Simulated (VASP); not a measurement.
# CdTe in VASP: further runs

The runs below take CdTe through single point, relaxation of the atoms, relaxation of cell and atoms, with PBEsol+D4, BLYP+D4, r2SCAN, LDA.

All numbers are computed with VASP 6.6.1; they aren't measurements. Logs are shortened: lines on timing, memory, paths and dates and some standing lists are left out, and cuts for length are marked.

### 1 The cell of the first run

The structure is cubic, space group F-43m (No. 216). Conventional cell: a = 6.536 Å, b = 6.536 Å, c = 6.536 Å, α = 90.00°, β = 90.00°, γ = 90.00°. Te (site symmetry -43m) has 4 Cd at 2.83 Å within 3.7 Å. Cd (site symmetry -43m) has 4 Te at 2.83 Å within 3.7 Å.

### 2 Single point, PBEsol+D4, collinear spin (34.90 Å³/atom)

The input, INCAR:

```
SYSTEM = CdTe
PREC = Accurate
ENCUT = 520
EDIFF = 1E-6
ISMEAR = 1
SIGMA = 0.01
LREAL = .False.
LASPH = .True.
NELM = 150
ALGO = Normal
ISIF = 2
LWAVE = .False.
LCHARG = .False.
ISPIN = 2
MAGMOM = 1 0
LORBIT = 11
NUPDOWN = 1.0
GGA = PS
IVDW = 13
NBANDS = 20
```

The input, KPOINTS:

```
regular mesh
0
Gamma
  7 7 7
  0 0 0
```

The input, POSCAR:

```
CdTe
1.0
    0.0000000000      3.2678590959      3.2678590959
    3.2678590959      0.0000000000      3.2678590959
    3.2678590959      3.2678590959      0.0000000000
Te Cd
1 1
Direct
    0.7500000000      0.7500000000      0.7500000000
    0.0000000000      0.0000000000      0.0000000000
```

Potentials or basis: VASP PAW PBE potentials, release 64 (Te, Cd).

Command:

```sh
cat potpaw_PBE.64/Te/POTCAR potpaw_PBE.64/Cd/POTCAR > POTCAR
mpirun -np 1 vasp_std > vasp.out
```

OUTCAR:

```text
SYSTEM = CdTe
   PREC = Accurate
   ENCUT = 520
   EDIFF = 1E-6
   ISMEAR = 1
   LREAL = .False.
   LASPH = .True.
   NELM = 150
   ISIF = 2
   ISPIN = 2
   LORBIT = 11
   NUPDOWN = 1.0
   GGA = PS
   IVDW = 13

 ion  position               nearest neighbor table
   1  0.750  0.750  0.750-   2 2.83   2 2.83   2 2.83   2 2.83
   2  0.000  0.000  0.000-   1 2.83   1 2.83   1 2.83   1 2.83

  LATTYP: Found a face centered cubic cell.
 ALAT       =     6.5357181918

  Lattice vectors:

 A1 = (   0.0000000000,   3.2678590959,   3.2678590959)
 A2 = (   3.2678590959,   0.0000000000,   3.2678590959)
 A3 = (   3.2678590959,   3.2678590959,   0.0000000000)

Analysis of symmetry for initial positions (statically):
=====================================================================
 Subroutine PRICEL returns:
 Original cell was already a primitive cell.

 Routine SETGRP: Setting up the symmetry group for a
 face centered cubic supercell.

 Subroutine GETGRP returns: Found 24 space group operations
 (whereof 24 operations were pure point group operations)
 out of a pool of 48 trial point group operations.

The static configuration has the point symmetry T_d .

Analysis of symmetry for dynamics (positions and initial velocities):
=====================================================================
 Subroutine PRICEL returns:
 Original cell was already a primitive cell.

 Routine SETGRP: Setting up the symmetry group for a
 face centered cubic supercell.

 Subroutine GETGRP returns: Found 24 space group operations
 (whereof 24 operations were pure point group operations)
 out of a pool of 48 trial point group operations.

The dynamic configuration has the point symmetry T_d .

Analysis of structural, dynamic, and magnetic symmetry:
=====================================================================
 Subroutine PRICEL returns:
 Original cell was already a primitive cell.

 Routine SETGRP: Setting up the symmetry group for a
 face centered cubic supercell.

 Subroutine GETGRP returns: Found 24 space group operations
 (whereof 24 operations were pure point group operations)
 out of a pool of 48 trial point group operations.

The overall configuration has the point symmetry T_d .

 Subroutine INISYM returns: Found 24 space group operations
 (whereof 24 operations are pure point group operations),
 and found     1 'primitive' translations

----------------------------------------------------------------------------------------

                                     Primitive cell

  volume of cell :      69.7943

  direct lattice vectors                    reciprocal lattice vectors
     0.000000000  3.267859096  3.267859096    -0.153005373  0.153005373  0.153005373
     3.267859096  0.000000000  3.267859096     0.153005373 -0.153005373  0.153005373
     3.267859096  3.267859096  0.000000000     0.153005373  0.153005373 -0.153005373

  length of vectors
     4.621450653  4.621450653  4.621450653     0.265013080  0.265013080  0.265013080

  position of ions in fractional coordinates (direct lattice)
     0.750000000  0.750000000  0.750000000
     0.000000000  0.000000000  0.000000000

  ion indices of the primitive-cell ions
   primitive index   ion index
                 1           1
                 2           2

----------------------------------------------------------------------------------------

 KPOINTS: regular mesh

Automatic generation of k-mesh.
 Grid dimensions read from file:
 generate k-points for:    7    7    7

 Generating k-lattice:

  Cartesian coordinates                     Fractional coordinates (reciprocal lattice)
    -0.021857910  0.021857910  0.021857910     0.142857143  0.000000000  0.000000000
     0.021857910 -0.021857910  0.021857910     0.000000000  0.142857143  0.000000000
     0.021857910  0.021857910 -0.021857910     0.000000000  0.000000000  0.142857143

  Length of vectors
     0.037859011  0.037859011  0.037859011

  Shift w.r.t. Gamma in fractional coordinates (k-lattice)
     0.000000000  0.000000000  0.000000000

 Subroutine IBZKPT returns following result:
 ===========================================

 Found     20 irreducible k-points:

 Following reciprocal coordinates:
            Coordinates               Weight
  0.000000  0.000000  0.000000      1.000000
  0.142857  0.000000  0.000000      8.000000
  0.285714  0.000000  0.000000      8.000000
  0.428571  0.000000  0.000000      8.000000
  0.142857  0.142857  0.000000      6.000000
  0.285714  0.142857  0.000000     24.000000
[... 12 lines left out ...]
 -0.428571  0.428571  0.142857     24.000000
 -0.285714  0.428571  0.142857     24.000000
   k-points           NKPTS =     20   k-points in BZ     NKDIM =     20   number of bands    NBANDS=     20
   number of dos      NEDOS =    301   number of ions     NIONS =      2
   total plane-waves  NPLWV =  46656
   dimension x,y,z NGX =    36 NGY =   36 NGZ =   36
   dimension x,y,z NGXF=    72 NGYF=   72 NGZF=   72
   ions per type =               1   1
   NGX,Y,Z   is equivalent  to a cutoff of  12.95, 12.95, 12.95 a.u.
   NGXF,Y,Z  is equivalent  to a cutoff of  25.90, 25.90, 25.90 a.u.
 SYSTEM =  CdTe
   PREC   = accura    normal or accurate (medium, high low for compatibility)
   ISTART =      0    job   : 0-new  1-cont  2-samecut
   ICHARG =      2    charge: 1-file 2-atom 10-const
   ISPIN  =      2    spin polarized calculation?
   LNONCOLLINEAR =      F non collinear calculations
   LSORBIT =      F    spin-orbit coupling
   LASPH  =      T    aspherical Exc in radial PAW
   ENCUT  =  520.0 eV  38.22 Ry    6.18 a.u.   8.59  8.59  8.59*2*pi/ulx,y,z
   NELM   =    150;   NELMIN=  2; NELMDL= -5     # of ELM steps
   EDIFF  = 0.1E-05   stopping-criterion for ELM
   LREAL  =      F    real-space projection
   EDIFFG = 0.1E-04   stopping-criterion for IOM
   NSW    =      0    number of steps for IOM
   IBRION =     -1    ionic relax: 0-MD 1-quasi-New 2-CG
   NFREE  =      0    steps in history (QN), initial steepest desc. (CG)
   ISIF   =      2    stress and relaxation
   ISYM   =      2    0-nonsym 1-usesym 2-fastsym
   POTIM  = 0.5000    time-step for ionic-motion
   TEBEG  =    0.0;   TEEND  =   0.0 temperature during run
   PSTRESS=    0.0 pullay stress
   NELECT =      18.0000    total number of electrons
   NUPDOWN=       1.0000    fix difference up-down
   EMIN   =  10.00;   EMAX   =-10.00  energy-range for DOS
   EFERMI =   0.00;   METHOD = LEGACY
   ISMEAR =     1;   SIGMA  =   0.01  broadening in eV -4-tet -1-fermi 0-gaus
   EFERMI_NEDOS =   21; number of points for ismear=-14 and -15
   IALGO  =     38    algorithm
   IMIX   =      4    mixing-type and parameters
     AMIX     =   0.40;   BMIX     =  1.00
     AMIX_MAG =   1.60;   BMIX_MAG =  1.00
  volume/ion in A,a.u.               =      34.90       235.50
  Fermi-wavevector in a.u.,A,eV,Ry     =   1.042059  1.969206 14.774391  1.085887
  Thomas-Fermi vector in A             =   2.176707
   LORBIT       =     11    0 simple, 1 ext, 2 COOP (PROOUT), +10 PAW based schemes
   GGA     = PS    functional components
   LHFCALC =     F    Hartree Fock is set to
   AEXX    =    0.0000 exact exchange contribution
   IVDW    =    13    specifies the selected vdW correction
   LEPSILON=     F    determine dielectric tensor
   LRPA    =     F    only Hartree local field effects (RPA)
 spin polarized calculation
 Methfessel and Paxton  Order N= 1 SIGMA  =   0.01
  energy-cutoff  :      520.00
  volume of cell :       69.79
 maximum number of plane-waves:      1899
   NGX = 17   NGY = 17   NGZ = 17

 number of electron      18.0000003 magnetization       1.0000000

 Free energy of the ion-electron system (eV)
  ---------------------------------------------------
  ext. energy  EPLUGINS =         0.00000000
  ---------------------------------------------------
  free energy    TOTEN  =        -4.03533978 eV

  energy without entropy =       -4.03535432  energy(sigma->0) =       -4.03534463

 E-fermi :   1.1130     XC(G=0):  -8.7325

 val. band max:        4.5502782769   @ k =   0.2857   0.2857   0.0000
 cond. band min:       1.1228484181   @ k =  -0.4286   0.1429   0.0000
 fundamental gap:     -3.4274298588
 Fermi energy:         4.5694796233

 spin component 1

 k-point     1 :       0.0000    0.0000    0.0000
  band No.  band energies     occupation
      1      -9.4981      1.00000
      2      -6.1678      1.00000
      3      -6.1678      1.00000
      4      -6.1678      1.00000
      5      -5.8887      1.00000
      6      -5.8887      1.00000
[... 12 lines left out ...]
     19      11.7356      0.00000
     20      13.9186      0.00000

 k-point     2 :       0.1429    0.0000    0.0000
  band No.  band energies     occupation
      1      -9.4256      1.00000
      2      -6.1534      1.00000
      3      -6.1534      1.00000
      4      -6.1137      1.00000
      5      -5.8899      1.00000
      6      -5.8899      1.00000
[... 12 lines left out ...]
     19      13.1769      0.00000
     20      15.2707      0.00000

 k-point     3 :       0.2857    0.0000    0.0000
  band No.  band energies     occupation
      1      -9.2596      1.00000
      2      -6.1240      1.00000
      3      -6.1240      1.00000
      4      -5.9301      1.00000
      5      -5.8887      1.00000
      6      -5.8887      1.00000
[... 12 lines left out ...]
     19      15.2513      0.00000
     20      16.4832      0.00000

 k-point     4 :       0.4286    0.0000    0.0000
  band No.  band energies     occupation
      1      -9.1245      1.00000
      2      -6.1047      1.00000
      3      -6.1047      1.00000
      4      -5.8827      1.00000
      5      -5.8827      1.00000
      6      -5.6686      1.00000
[... 334 lines left out ...]
     19      15.3576      0.00000
     20      16.4739      0.00000

 k-point    19 :      -0.4286    0.4286    0.1429
  band No.  band energies     occupation
      1      -9.0020      1.00000
      2      -6.0362      1.00000
      3      -6.0343      1.00000
      4      -5.9499      1.00000
      5      -5.8718      1.00000
      6      -5.5080      1.00000
[... 12 lines left out ...]
     19      15.2835      0.00000
     20      15.9094      0.00000

 k-point    20 :      -0.2857    0.4286    0.1429
  band No.  band energies     occupation
      1      -8.9916      1.00000
      2      -6.0492      1.00000
      3      -6.0358      1.00000
      4      -5.9239      1.00000
      5      -5.8863      1.00000
      6      -5.4486      1.00000
[... 12 lines left out ...]
     19      15.4369      0.00000
     20      16.7025      0.00000
 Fermi energy:         1.1130379254

 spin component 2

 k-point     1 :       0.0000    0.0000    0.0000
  band No.  band energies     occupation
      1      -9.1008      1.00000
      2      -6.0595      1.00000
      3      -6.0595      1.00000
      4      -6.0595      1.00000
      5      -5.8042      1.00000
      6      -5.8042      1.00000
[... 12 lines left out ...]
     19      12.1186      0.00000
     20      14.3742      0.00000

 k-point     2 :       0.1429    0.0000    0.0000
  band No.  band energies     occupation
      1      -9.0307      1.00000
      2      -6.0460      1.00000
      3      -6.0460      1.00000
      4      -6.0022      1.00000
      5      -5.8052      1.00000
      6      -5.8052      1.00000
[... 12 lines left out ...]
     19      13.5513      0.00000
     20      15.7080      0.00000

 k-point     3 :       0.2857    0.0000    0.0000
  band No.  band energies     occupation
      1      -8.8719      1.00000
      2      -6.0187      1.00000
      3      -6.0187      1.00000
      4      -5.8119      1.00000
      5      -5.8038      1.00000
      6      -5.8038      1.00000
[... 12 lines left out ...]
     19      15.6299      0.00000
     20      16.8455      0.00000

 k-point     4 :       0.4286    0.0000    0.0000
  band No.  band energies     occupation
      1      -8.7452      1.00000
      2      -6.0009      1.00000
      3      -6.0009      1.00000
      4      -5.7978      1.00000
      5      -5.7978      1.00000
      6      -5.5497      1.00000
[... 337 lines left out ...]
 k-point    19 :      -0.4286    0.4286    0.1429
  band No.  band energies     occupation
      1      -8.6310      1.00000
      2      -5.9367      1.00000
      3      -5.9351      1.00000
      4      -5.8580      1.00000
      5      -5.7877      1.00000
      6      -5.3801      1.00000
[... 12 lines left out ...]
     19      15.6597      0.00000
     20      16.2639      0.00000

 k-point    20 :      -0.2857    0.4286    0.1429
  band No.  band energies     occupation
      1      -8.6216      1.00000
      2      -5.9494      1.00000
      3      -5.9364      1.00000
      4      -5.8350      1.00000
      5      -5.8008      1.00000
      6      -5.3220      1.00000
[... 12 lines left out ...]
     19      15.8152      0.00000
     20      17.0655      0.00000

------------------------ aborting loop because EDIFF is reached ----------------------------------------

  DFT-D4 for vdW energy calculation

  Edisp (eV):   -0.41781

  FORCE on cell =-STRESS in cart. coord.  units (eV):
  Direction    XX          YY          ZZ          XY          YZ          ZX
  --------------------------------------------------------------------------------------
  -------------------------------------------------------------------------------------
  Total       0.65272     0.65272     0.65272     0.00000    -0.00000     0.00000
  in kB      14.98361    14.98361    14.98361     0.00000    -0.00000     0.00000
  external pressure =       14.98 kB  Pullay stress =        0.00 kB

 VOLUME and BASIS-vectors are now :
 -----------------------------------------------------------------------------
  energy-cutoff  :      520.00
  volume of cell :       69.79
      direct lattice vectors                 reciprocal lattice vectors
     0.000000000  3.267859096  3.267859096    -0.153005373  0.153005373  0.153005373
     3.267859096  0.000000000  3.267859096     0.153005373 -0.153005373  0.153005373
     3.267859096  3.267859096  0.000000000     0.153005373  0.153005373 -0.153005373

 POSITION                                       TOTAL-FORCE (eV/Angst)
 -----------------------------------------------------------------------------------
      4.90179      4.90179      4.90179        -0.000000      0.000000      0.000000
      0.00000      0.00000      0.00000         0.000000     -0.000000     -0.000000
 -----------------------------------------------------------------------------------
    total drift:                                0.000000      0.000000      0.000000

  FREE ENERGIE OF THE ION-ELECTRON SYSTEM (eV)
  ---------------------------------------------------
  free  energy   TOTEN  =        -4.4531512162 eV

  energy  without entropy=       -4.4531657506  energy(sigma->0) =       -4.45315606

 total charge

# of ion       s       p       d       tot
------------------------------------------
    1        1.399   1.930   0.032   3.360
    2        0.553   0.286   9.501  10.341
--------------------------------------------------
tot          1.952   2.216   9.533  13.701

 magnetization (x)

# of ion       s       p       d       tot
------------------------------------------
    1        0.042   0.300   0.013   0.355
    2        0.097   0.039   0.029   0.164
--------------------------------------------------
tot          0.139   0.339   0.042   0.519
```

It took 95 s on 1 thread of Intel Xeon 8259CL, shared host; peak memory 0.26 GiB.

Results:

* Free energy: -4.4532 eV
* Pressure: 1.5 GPa
* Net moment: 1.00 μB per cell
* Site moments: Te +0.35; Cd +0.16 μB
* Valence electrons inside the program's atomic spheres: Te 3.36; Cd 10.34
* Dispersion energy per atom: -0.209 eV

Caveat: the PAW data sets were made with another functional, which shifts forces and pressure a little; spin-orbit coupling is left out, which moves the levels of the heavy elements; the total moment is fixed, so each spin has its own Fermi level and the state may be an excited one.

### 3 Relaxation of the atoms, BLYP+D4 (atoms moved at random)

The input, INCAR:

```
  PREC = Accurate
  ENCUT = 520
  EDIFF = 1E-6
  ISMEAR = -1
  SIGMA = 0.025
  LREAL = F
  LASPH = T
  NELM = 80
  ALGO = Normal
  ISIF = 2
  LWAVE = F
  LCHARG = F
  GGA = B5
  ALDAX = 1.0
  AGGAX = 1.0
  AGGAC = 1.0
  ALDAC = 0.0
  IVDW = 13
  VDW_S6 = 1.0
  VDW_S8 = 2.34076671
  VDW_A1 = 0.44488865
  VDW_A2 = 4.0933009
  IBRION = 2
  NSW = 80
  EDIFFG = -0.02
```

The input, KPOINTS:

```
regular mesh
0
Gamma
  5 5 5
```

The input, POSCAR:

```
CdTe
1.0
    0.0000000000      3.2050000000      3.2050000000
    3.2050000000      0.0000000000      3.2050000000
    3.2050000000      3.2050000000      0.0000000000
Te Cd
1 1
Direct
    0.7472330000      0.7538960000      0.7548070000
    0.0004830000      0.0024750000     -0.0031570000
```

Potentials or basis: VASP PAW PBE potentials, release 64 (Te, Cd).

Command:

```sh
cat potpaw_PBE.64/Te/POTCAR potpaw_PBE.64/Cd/POTCAR > POTCAR
mpirun -np 1 vasp_std > vasp.out
```

Run time: 3.6 min. Hardware: 1 thread of Intel Xeon 8259CL, shared host; peak memory 0.25 GiB.

It converged, with:

```
Free energy                  : -4.9613 eV
Energy gained by relaxing    : 1.6 meV/atom
Ionic steps                  : 3
Pressure after relaxing      : 3.3 GPa
Largest force after relaxing : 0.008 eV/Å
Band gap on the k mesh       : 0.81 eV
Dispersion energy per atom   : -0.690 eV
```

Forces on the atoms (eV/Å):
```
Te   0.003 -0.001  0.008
Cd  -0.003  0.001 -0.008
```

The path:
```csv
step,energy change (eV),largest force (eV/Å),pressure (GPa)
1,0.0000,0.1846,3.34
2,-0.0024,0.0894,3.32
3,-0.0032,0.0084,3.31
```

Final structure:
```
CELL_PARAMETERS angstrom
0.00000 3.20500 3.20500
3.20500 0.00000 3.20500
3.20500 3.20500 0.00000
ATOMIC_POSITIONS crystal
Te 0.74881 0.75302 0.75089
Cd 0.99891 0.00335 0.00076
```

Levels at points of the mesh, in eV from the valence-band top:
| k point | band 6 | band 7 | band 8 | band 9 | band 10 | band 11 | band 12 | band 13 |
| --- | --- | --- | --- | --- | --- | --- | --- | --- |
| (0.00, 0.00, 0.00) | -8.20 | 0.00 | 0.00 | 0.00 | 0.81 | 4.59 | 4.59 | 4.59 |

Caveat: the cell differs from its parent crystal (atoms moved at random); the PAW data sets were made with another functional, which shifts forces and pressure a little; spin-orbit coupling is left out, which moves the levels of the heavy elements.

### 4 Single point, r2SCAN, non-collinear spin, zero start, spin-orbit coupling

The input, POSCAR:

```
CdTe
1.0
    0.0000000000      3.2678590959      3.2678590959
    3.2678590959      0.0000000000      3.2678590959
    3.2678590959      3.2678590959      0.0000000000
Te Cd
1 1
Direct
    0.7500000000      0.7500000000      0.7500000000
    0.0000000000      0.0000000000      0.0000000000
```

The input, INCAR.step1:

```
SYSTEM = CdTe
PREC = Accurate ; ENCUT = 520
ISMEAR = -1 ; SIGMA = 0.05
LREAL = .FALSE. ; LASPH = .TRUE.
NELM = 150 ; MAGMOM = 0 0 0 0 0 0
LSORBIT = .TRUE. ; GGA_COMPAT = .FALSE.
NBANDS = 30 ; GGA = PE
ALGO = Normal ; EDIFF = 1E-4
LWAVE = .TRUE. ; LCHARG = .FALSE.
```

The input, INCAR.step2:

```
SYSTEM = CdTe
PREC = Accurate ; ENCUT = 520
EDIFF = 1E-6 ; ISMEAR = -1
SIGMA = 0.05 ; LREAL = .FALSE.
LASPH = .TRUE. ; NELM = 150
ALGO = Normal ; ISIF = 2
LWAVE = .FALSE. ; LCHARG = .FALSE.
MAGMOM = 0 0 0 0 0 0 ; LORBIT = 11
LSORBIT = .TRUE. ; GGA_COMPAT = .FALSE.
LORBMOM = .TRUE. ; METAGGA = R2SCAN
LMIXTAU = .TRUE. ; NBANDS = 30
ISTART = 1
```

The input, KPOINTS:

```
Automatic mesh
0
G
  7 7 7
  0 0 0
```

Command:

```sh
cat potpaw_PBE.64/Te/POTCAR potpaw_PBE.64/Cd/POTCAR > POTCAR
cp INCAR.step1 INCAR
mpirun -np 1 vasp_ncl > vasp.out
cp INCAR.step2 INCAR
mpirun -np 1 vasp_ncl > vasp.out
```

Run time: 9.1 min. Hardware: 1 thread of Intel Xeon Platinum 8375C at 2.90GHz (Ice Lake), shared host; peak memory 0.5 GiB.

The run converged. Its results:

- Free energy: -46.7608 eV
- Pressure: 0.5 GPa
- Net moment: 0.00 μB per cell
- Valence electrons inside the program's atomic spheres: Te 3.47; Cd 10.29

Moments on the atoms (μB; x, y, z):
```
Te  0.00 0.00 0.00
Cd  0.00 0.00 0.00
```

Caveat: the PAW data sets were made with another functional, which shifts forces and pressure a little.

(Part 1 of 2 ends here.)
